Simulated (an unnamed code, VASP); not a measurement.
## Two plane-wave programs on ZnInGaO4

The input INCAR:

```
SYSTEM = ZnInGaO4
PREC     = Accurate       ! precision mode
ENCUT    = 520            ! plane-wave cutoff, eV
EDIFF    = 1E-7           ! SCF threshold, eV
ISMEAR   = 0              ! smearing method
SIGMA    = 0.05           ! smearing width, eV
LREAL    = .FALSE.        ! projectors in reciprocal space
LASPH    = .TRUE.         ! aspherical terms in the spheres
NELM     = 60             ! most SCF steps
ALGO     = Normal         ! electronic algorithm
ISIF     = 2              ! what is computed and relaxed
LWAVE    = .FALSE.        ! write WAVECAR
LCHARG   = .FALSE.        ! write CHGCAR
GGA      = PE             ! functional
NBANDS   = 40             ! bands
```

The input KPOINTS:

```
Automatic mesh
0
G
  12 12 12
  0 0 0
```

File POSCAR:

```
ZnInGaO4
1.0
    1.6803268679      0.9701371695      8.7134054620
   -1.6803268679      0.9701371695      8.7134054620
    0.0000000000     -1.9402743390      8.7134054620
Zn In Ga O
1 1 1 4
Direct
    0.2183820000      0.2183820000      0.2183820000
    0.0085062846      0.0085062846      0.0085062846
    0.7870340000      0.7870340000      0.7870340000
    0.2951430000      0.2951430000      0.2951430000
    0.7113580000      0.7113580000      0.7113580000
    0.1217170000      0.1217170000      0.1217170000
    0.8635990000      0.8635990000      0.8635990000
```

Input for the unnamed code:

```yaml
crystal:
  lattice:
    - [1.6803268679, 0.9701371695, 8.713405462]
    - [-1.6803268679, 0.9701371695, 8.713405462]
    - [0.0, -1.940274339, 8.713405462]
  atoms:
    - { symbol: Zn, position: [0.218382, 0.218382, 0.218382] }
    - { symbol: In, position: [0.0085062846, 0.0085062846, 0.0085062846] }
    - { symbol: Ga, position: [0.787034, 0.787034, 0.787034] }
    - { symbol: O, position: [0.295143, 0.295143, 0.295143] }
    - { symbol: O, position: [0.711358, 0.711358, 0.711358] }
    - { symbol: O, position: [0.121717, 0.121717, 0.121717] }
    - { symbol: O, position: [0.863599, 0.863599, 0.863599] }
basis:
  ecutwfc: 420
kpoints:
  mp_grid: { grid: [12, 12, 12] }
hamiltonian:
  xc: pbe
scf:
  occupations: { method: gaussian, width: 0.05 }
output:
  forces: true
  stress: true
  eigenvalues: true
```

Alike in both runs: task single point; functional PBE; k mesh 12 × 12 × 12; occupations gaussian, width 0.05 eV; no spin polarisation.

|  | VASP | unnamed code |
| --- | --- | --- |
| version | VASP 6.6.1 | unnamed code |
| potentials or method | VASP PAW PBE potentials, release 64 (Zn, In_d, Ga_d, O) | scalar-relativistic, plane waves, PAW |
| plane-wave cutoff (eV) | 520 | 420 |
| valence electrons in the cell | 62 | 62 |

|  | VASP | unnamed code | unnamed code less VASP |
| --- | --- | --- | --- |
| gap on the k mesh at the Fermi level (eV) | 0.90 | 0.92 | +0.020 |
| least direct gap on the mesh (eV) | 0.90 | 0.92 | +0.020 |
| pressure (GPa) | 0.7 | 0.1 | -0.65 |
| traceless stress, the component that is largest in VASP (GPa) | -1.73 | -1.74 | -0.008 |
| rms of the force components (eV/Å) | 0.642 | 0.633 | -0.0087 |

Atom by atom the forces differ by 0.010 eV/Å (rms over components).

Cost of the runs:

|  | unnamed code | VASP |
| --- | --- | --- |
| wall time | 15 s | not given |
| run on | 2 threads | 1 core |
| processor | Intel Xeon 6975P-C (Granite Rapids) | Intel Xeon 8259CL |
| launch command | `dft run input.yaml --threads 2 --pin off --max-ram 5120MiB --backend cpu --events-out ev --progress --plain --runs-dir out` | `mpirun -np 1 vasp_std > vasp.out` |

Each time is that of a single run on a host shared with other jobs, which can slow it. A run may also have computed things that aren't shown. The unnamed code was a development build.
